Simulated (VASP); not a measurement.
# BiBr3 (P2_1/c) in VASP: electric field gradients with LDA

Aim: the electric field gradients of BiBr3 with LDA.

Everything below comes from runs of VASP 6.6.1. Logs are shortened: lines on timing, memory, paths and dates and some standing lists are left out, and cuts for length are marked.

## 1. The cell of the first run

It takes space group P2_1/c (No. 14, monoclinic). The conventional cell has a = 6.756 Å, b = 9.848 Å, c = 8.429 Å, α = 90.00°, β = 109.65°, γ = 90.00°. Bi (site symmetry 1) has 6 Br at 2.64 to 3.40 Å within 3.5 Å. Br (site symmetry 1) has 3 Bi at 2.69 to 3.40 Å and 10 Br at 3.57 to 4.12 Å within 4.2 Å. Br (site symmetry 1) has 3 Bi at 2.64 to 4.11 Å and 10 Br at 3.57 to 4.02 Å within 4.2 Å. Within 3.5 Å of Br (site symmetry 1) lie 2 Bi at 2.66 to 3.25 Å.

## 2. Electric field gradients, LDA

The input, INCAR:

```
SYSTEM = BiBr3
ALGO = Normal
EDIFF = 1E-8
ENCUT = 400
GGA = CA
GGA_COMPAT = .False.
ISIF = 2
ISMEAR = -1
LASPH = .True.
LCHARG = .False.
LEFG = .True.
LREAL = .False.
LWAVE = .False.
NBANDS = 86
NELM = 120
PREC = Accurate
SIGMA = 0.02
```

The input, KPOINTS:

```
k-points
0
Gamma
  5 3 4
  0 0 0
```

The input, POSCAR:

```
BiBr3
1.0
    6.7560000000      0.0000000000      0.0000000000
    0.0000000000      9.8480000000      0.0000000000
   -2.8344496866      0.0000000000      7.9381317685
Bi Br
4 12
Direct
    0.9680000000      0.6858000000      0.3185000000
    0.0320000000      0.1858000000      0.1815000000
    0.0320000000      0.3142000000      0.6815000000
    0.9680000000      0.8142000000      0.8185000000
    0.2190000000      0.9426000000      0.1952000000
    0.7810000000      0.4426000000      0.3048000000
    0.7810000000      0.0574000000      0.8048000000
    0.2190000000      0.5574000000      0.6952000000
    0.2221000000      0.5809000000      0.1726000000
    0.7779000000      0.0809000000      0.3274000000
    0.7779000000      0.4191000000      0.8274000000
    0.2221000000      0.9191000000      0.6726000000
    0.6621000000      0.7522000000      0.0356000000
    0.3379000000      0.2522000000      0.4644000000
    0.3379000000      0.2478000000      0.9644000000
    0.6621000000      0.7478000000      0.5356000000
```

Potentials or basis: VASP PAW LDA potentials, release 64 (Bi_d, Br).

Run with:

```console
$ cat potpaw_LDA.64/Bi_d/POTCAR potpaw_LDA.64/Br/POTCAR > POTCAR
$ mpirun -np 1 vasp_std > vasp.out
```

OUTCAR:

```text
SYSTEM = BiBr3
   EDIFF = 1E-8
   ENCUT = 400
   GGA = CA
   ISIF = 2
   ISMEAR = -1
   LASPH = .True.
   LREAL = .False.
   NELM = 120
   PREC = Accurate

 ion  position               nearest neighbor table
   1  0.968  0.686  0.319-   9 2.64  13 2.66   6 2.69  16 3.25   8 3.31
   2  0.032  0.186  0.181-  10 2.64  14 2.66   5 2.69  15 3.25   7 3.31
   3  0.032  0.314  0.681-  11 2.64  15 2.66   8 2.69  14 3.25   6 3.31
   4  0.968  0.814  0.819-  12 2.64  16 2.66   7 2.69  13 3.25   5 3.31
   5  0.219  0.943  0.195-   2 2.69   4 3.31
   6  0.781  0.443  0.305-   1 2.69   3 3.31
   7  0.781  0.057  0.805-   4 2.69   2 3.31
   8  0.219  0.557  0.695-   3 2.69   1 3.31
   9  0.222  0.581  0.173-   1 2.64
  10  0.778  0.081  0.327-   2 2.64
  11  0.778  0.419  0.827-   3 2.64
  12  0.222  0.919  0.673-   4 2.64
  13  0.662  0.752  0.036-   1 2.66   4 3.25
  14  0.338  0.252  0.464-   2 2.66   3 3.25
  15  0.338  0.248  0.964-   3 2.66   2 3.25
  16  0.662  0.748  0.536-   4 2.66   1 3.25

  LATTYP: Found a simple monoclinic cell.
 ALAT       =     6.7560000000
 B/A-ratio  =     1.4576672587
 C/A-ratio  =     1.2476317348
 COS(beta)  =    -0.3362735421

  Lattice vectors:

 A1 = (   6.7560000000,   0.0000000000,   0.0000000000)
 A2 = (   0.0000000000,   9.8480000000,   0.0000000000)
 A3 = (  -2.8344496866,   0.0000000000,   7.9381317685)

Analysis of symmetry for initial positions (statically):
=====================================================================
 Subroutine PRICEL returns:
 Original cell was already a primitive cell.

 Routine SETGRP: Setting up the symmetry group for a
 simple monoclinic supercell.

 Subroutine GETGRP returns: Found  4 space group operations
 (whereof  2 operations were pure point group operations)
 out of a pool of  4 trial point group operations.

The static configuration has the point symmetry S_2 .
 The point group associated with its full space group is C_2h.

Analysis of symmetry for dynamics (positions and initial velocities):
=====================================================================
 Subroutine PRICEL returns:
 Original cell was already a primitive cell.

 Routine SETGRP: Setting up the symmetry group for a
 simple monoclinic supercell.

 Subroutine GETGRP returns: Found  4 space group operations
 (whereof  2 operations were pure point group operations)
 out of a pool of  4 trial point group operations.

The dynamic configuration has the point symmetry S_2 .
 The point group associated with its full space group is C_2h.

 Subroutine INISYM returns: Found  4 space group operations
 (whereof  2 operations are pure point group operations),
 and found     1 'primitive' translations

----------------------------------------------------------------------------------------

                                     Primitive cell

  volume of cell :     528.1484

  direct lattice vectors                    reciprocal lattice vectors
     6.756000000  0.000000000  0.000000000     0.148016578  0.000000000  0.052851925
     0.000000000  9.848000000  0.000000000     0.000000000  0.101543461  0.000000000
    -2.834449687  0.000000000  7.938131768     0.000000000  0.000000000  0.125974225

  length of vectors
     6.756000000  9.848000000  8.429000000     0.157169441  0.101543461  0.125974225

  position of ions in fractional coordinates (direct lattice)
     0.968000000  0.685800000  0.318500000
     0.032000000  0.185800000  0.181500000
     0.032000000  0.314200000  0.681500000
     0.968000000  0.814200000  0.818500000
     0.219000000  0.942600000  0.195200000
     0.781000000  0.442600000  0.304800000
[... 8 lines left out ...]
     0.337900000  0.247800000  0.964400000
     0.662100000  0.747800000  0.535600000

  ion indices of the primitive-cell ions
   primitive index   ion index
                 1           1
                 2           2
                 3           3
                 4           4
                 5           5
                 6           6
[... 8 lines left out ...]
                15          15
                16          16

----------------------------------------------------------------------------------------

 KPOINTS: k-points

Automatic generation of k-mesh.
 Grid dimensions read from file:
 generate k-points for:    5    3    4

 Generating k-lattice:

  Cartesian coordinates                     Fractional coordinates (reciprocal lattice)
     0.029603316  0.000000000  0.010570385     0.200000000  0.000000000  0.000000000
[... 40 lines left out ...]
   total plane-waves  NPLWV = 172032
   dimension x,y,z NGX =    48 NGY =   64 NGZ =   56
   dimension x,y,z NGXF=    96 NGYF=  128 NGZF=  112
   ions per type =               4  12
   NGX,Y,Z   is equivalent  to a cutoff of  11.81, 10.80, 11.04 a.u.
   NGXF,Y,Z  is equivalent  to a cutoff of  23.62, 21.61, 22.09 a.u.
 SYSTEM =  BiBr3
   PREC   = accura    normal or accurate (medium, high low for compatibility)
   ISTART =      0    job   : 0-new  1-cont  2-samecut
   ICHARG =      2    charge: 1-file 2-atom 10-const
   ISPIN  =      1    spin polarized calculation?
   LNONCOLLINEAR =      F non collinear calculations
   LSORBIT =      F    spin-orbit coupling
   LASPH  =      T    aspherical Exc in radial PAW
   ENCUT  =  400.0 eV  29.40 Ry    5.42 a.u.  11.02 16.06 13.75*2*pi/ulx,y,z
   NELM   =    120;   NELMIN=  2; NELMDL= -5     # of ELM steps
   EDIFF  = 0.1E-07   stopping-criterion for ELM
   LREAL  =      F    real-space projection
   EDIFFG = 0.1E-06   stopping-criterion for IOM
   NSW    =      0    number of steps for IOM
   IBRION =     -1    ionic relax: 0-MD 1-quasi-New 2-CG
   NFREE  =      0    steps in history (QN), initial steepest desc. (CG)
   ISIF   =      2    stress and relaxation
   ISYM   =      2    0-nonsym 1-usesym 2-fastsym
   POTIM  = 0.5000    time-step for ionic-motion
   TEBEG  =    0.0;   TEEND  =   0.0 temperature during run
   PSTRESS=    0.0 pullay stress
   NELECT =     144.0000    total number of electrons
   NUPDOWN=      -1.0000    fix difference up-down
   EMIN   =  10.00;   EMAX   =-10.00  energy-range for DOS
   EFERMI =   0.00;   METHOD = LEGACY
   ISMEAR =    -1;   SIGMA  =   0.02  broadening in eV -4-tet -1-fermi 0-gaus
   EFERMI_NEDOS =   21; number of points for ismear=-14 and -15
   IALGO  =     38    algorithm
   IMIX   =      4    mixing-type and parameters
     AMIX     =   0.40;   BMIX     =  1.00
     AMIX_MAG =   1.60;   BMIX_MAG =  1.00
  volume/ion in A,a.u.               =      33.01       222.76
  Fermi-wavevector in a.u.,A,eV,Ry     =   1.061558  2.006053 15.332474  1.126905
  Thomas-Fermi vector in A             =   2.196978
   LORBIT       =      0    0 simple, 1 ext, 2 COOP (PROOUT), +10 PAW based schemes
   GGA     = CA    functional components
   LHFCALC =     F    Hartree Fock is set to
   AEXX    =    0.0000 exact exchange contribution
   IVDW    =     0    specifies the selected vdW correction
   LEPSILON=     F    determine dielectric tensor
   LRPA    =     F    only Hartree local field effects (RPA)
 non-spin polarized calculation
  energy-cutoff  :      400.00
  volume of cell :      528.15
 maximum number of plane-waves:      9617
 NGX is ok and might be reduce to    48
   NGX = 23   NGY = 33   NGZ = 27

 number of electron     144.0000014 magnetization

 Free energy of the ion-electron system (eV)
  ---------------------------------------------------
  ext. energy  EPLUGINS =         0.00000000
  ---------------------------------------------------
  free energy    TOTEN  =       -54.02405056 eV

  energy without entropy =      -54.02405056  energy(sigma->0) =      -54.02405056

 E-fermi :   1.4794     XC(G=0):  -8.8367

 val. band max:        0.9619035636   @ k =   0.2000   0.0000   0.5000
 cond. band min:       3.5366201993   @ k =   0.4000   0.0000   0.0000
 fundamental gap:      2.5747166357
 Fermi energy:         1.4793664373

 k-point     1 :       0.0000    0.0000    0.0000
  band No.  band energies     occupation
      1     -21.3265      2.00000
      2     -21.3237      2.00000
      3     -21.3229      2.00000
      4     -21.3199      2.00000
      5     -21.3057      2.00000
      6     -21.3033      2.00000
[... 1903 lines left out ...]
     83       5.0826      0.00000
     84       5.1880      0.00000
 [bands above 84 left out]

------------------------ aborting loop because EDIFF is reached ----------------------------------------

  FORCE on cell =-STRESS in cart. coord.  units (eV):
  Direction    XX          YY          ZZ          XY          YZ          ZX
  --------------------------------------------------------------------------------------
  -------------------------------------------------------------------------------------
  Total       -2.9719271     -3.9180597     -4.6683486      0.0000000      0.0000000      0.8293209
  in kB       -9.0155608    -11.8857240    -14.1617811      0.0000000      0.0000000      2.5158064
  external PRESSURE =     -11.6876887 kB  Pullay stress =       0.0000000 kB

 VOLUME and BASIS-vectors are now :
 -----------------------------------------------------------------------------
  energy-cutoff  :      400.00
  volume of cell :      528.15
      direct lattice vectors                 reciprocal lattice vectors
     6.756000000  0.000000000  0.000000000     0.148016578  0.000000000  0.052851925
     0.000000000  9.848000000  0.000000000     0.000000000  0.101543461  0.000000000
    -2.834449687  0.000000000  7.938131768     0.000000000  0.000000000  0.125974225

 POSITION                                       TOTAL-FORCE (eV/Angst)
 -----------------------------------------------------------------------------------
      5.63704      6.75376      2.52829        -0.015592      0.197894      0.371382
     -0.29826      1.82976      1.44077         0.015592      0.197894     -0.371382
     -1.71549      3.09424      5.40984         0.015592     -0.197894     -0.371382
      4.21981      8.01824      6.49736        -0.015592     -0.197894      0.371382
      0.92628      9.28272      1.54952        -0.032190     -0.240411     -0.082372
      4.41250      4.35872      2.41954         0.032190     -0.240411      0.082372
[... 8 lines left out ...]
     -0.45069      2.44033      7.65553        -0.051991     -0.063335      0.189154
      2.95502      7.36433      4.25166         0.051991     -0.063335     -0.189154
 -----------------------------------------------------------------------------------
    total drift:                                0.000000      0.000000     -0.000000

  FREE ENERGIE OF THE ION-ELECTRON SYSTEM (eV)
  ---------------------------------------------------
  free  energy   TOTEN  =       -54.0240505603 eV

  energy  without entropy=      -54.0240505603  energy(sigma->0) =      -54.02405056

 Electric field gradients (V/A^2)
---------------------------------------------------------------------
 ion       V_xx      V_yy      V_zz      V_xy      V_xz      V_yz
---------------------------------------------------------------------
   1      20.048    57.265   -77.313    71.915     3.681  -154.024
   2      20.048    57.265   -77.313   -71.915     3.681   154.024
   3      20.048    57.265   -77.313    71.915     3.681  -154.024
   4      20.048    57.265   -77.313   -71.915     3.681   154.024
   5     -99.238   234.642  -135.403  -165.043     7.217    -8.313
   6     -99.238   234.642  -135.403   165.043     7.217     8.313
[... 8 lines left out ...]
  15      11.127  -218.703   207.576   -45.383   156.018  -134.198
  16      11.127  -218.703   207.576    45.383   156.018   134.198
---------------------------------------------------------------------

 Electric field gradients after diagonalization (V/A^2)
 (convention: |V_zz| > |V_xx| > |V_yy|)
----------------------------------------------------------------------
 ion       V_xx      V_yy      V_zz     asymmetry (V_yy - V_xx)/ V_zz
----------------------------------------------------------------------
   1     179.905     7.328  -187.233       0.922
   2     179.905     7.328  -187.233       0.922
   3     179.905     7.328  -187.233       0.922
   4     179.905     7.328  -187.233       0.922
   5    -167.438  -135.263   302.701       0.106
   6    -167.438  -135.263   302.701       0.106
[... 8 lines left out ...]
  15    -257.432   -71.854   329.286       0.564
  16    -257.432   -71.854   329.286       0.564
----------------------------------------------------------------------

           NMR quadrupolar parameters

 Cq : quadrupolar parameter    Cq=e*Q*V_zz/h
 eta: asymmetry parameters     (V_yy - V_xx)/ V_zz
 Q  : nuclear electric quadrupole moment in mb (millibarn)
----------------------------------------------------------------------
 ion       Cq(MHz)       eta       Q (mb)
----------------------------------------------------------------------
   1      -0.453       0.922       1.000
   2      -0.453       0.922       1.000
   3      -0.453       0.922       1.000
   4      -0.453       0.922       1.000
   5       0.732       0.106       1.000
   6       0.732       0.106       1.000
[... 8 lines left out ...]
  15       0.796       0.564       1.000
  16       0.796       0.564       1.000
----------------------------------------------------------------------
```

It took 33 min on 1 thread of Intel Xeon 8259CL, shared host; peak memory 0.64 GiB.

Results:

```
Free energy                             : -54.0241 eV
Pressure                                : -1.2 GPa
Largest force                           : 0.421 eV/Å
Band gap on the k mesh                  : 2.57 eV (least direct gap 2.64 eV)
Largest electric field gradient by atom : Bi -187.2; Br +302.7, +345.9, +329.3 (each value once) V/Å²
```

Forces in eV/Å, atoms in the order of the input:
```
Bi  -0.016  0.198  0.371
Bi   0.016  0.198 -0.371
Bi   0.016 -0.198 -0.371
Bi  -0.016 -0.198  0.371
Br  -0.032 -0.240 -0.082
Br   0.032 -0.240  0.082
Br   0.032  0.240  0.082
Br  -0.032  0.240 -0.082
Br   0.107  0.012 -0.098
Br  -0.107  0.012  0.098
Br  -0.107 -0.012  0.098
Br   0.107 -0.012 -0.098
Br   0.052  0.063 -0.189
Br  -0.052  0.063  0.189
Br  -0.052 -0.063  0.189
Br   0.052 -0.063 -0.189
```

Stress tensor (GPa, compression positive):
```
-0.90  0.00  0.25
 0.00 -1.19  0.00
 0.25  0.00 -1.42
```

Levels at points of the mesh, in eV from the valence-band top:
```csv
k point,band 70,band 71,band 72,band 73,band 74,band 75
"(0.00, 0.00, 0.00)",-0.23,-0.07,-0.07,2.77,3.37,3.38
"(0.00, 0.00, 0.50)",-0.14,-0.05,-0.05,3.14,3.14,3.27
```

Electric field gradients, principal values (V/Å²):
| atom | least | middle | greatest (by size) |
| --- | --- | --- | --- |
| 1 Bi | 7.328 | 179.905 | -187.233 |
| 2 Bi | 7.328 | 179.905 | -187.233 |
| 3 Bi | 7.328 | 179.905 | -187.233 |
| 4 Bi | 7.328 | 179.905 | -187.233 |
| 5 Br | -135.263 | -167.438 | 302.701 |
| 6 Br | -135.263 | -167.438 | 302.701 |
| 7 Br | -135.263 | -167.438 | 302.701 |
| 8 Br | -135.263 | -167.438 | 302.701 |
| 9 Br | -140.216 | -205.665 | 345.882 |
| 10 Br | -140.216 | -205.665 | 345.882 |
| 11 Br | -140.216 | -205.665 | 345.882 |
| 12 Br | -140.216 | -205.665 | 345.882 |
| 13 Br | -71.854 | -257.432 | 329.286 |
| 14 Br | -71.854 | -257.432 | 329.286 |
| 15 Br | -71.854 | -257.432 | 329.286 |
| 16 Br | -71.854 | -257.432 | 329.286 |

Caveat: without QUAD_EFG the Cq values of the log hold for a quadrupole moment of 1 mb, not for the nuclei; spin-orbit coupling is left out, which moves the levels of the heavy elements. A hybrid or GW would open this gap; LDA tends to underestimate it.
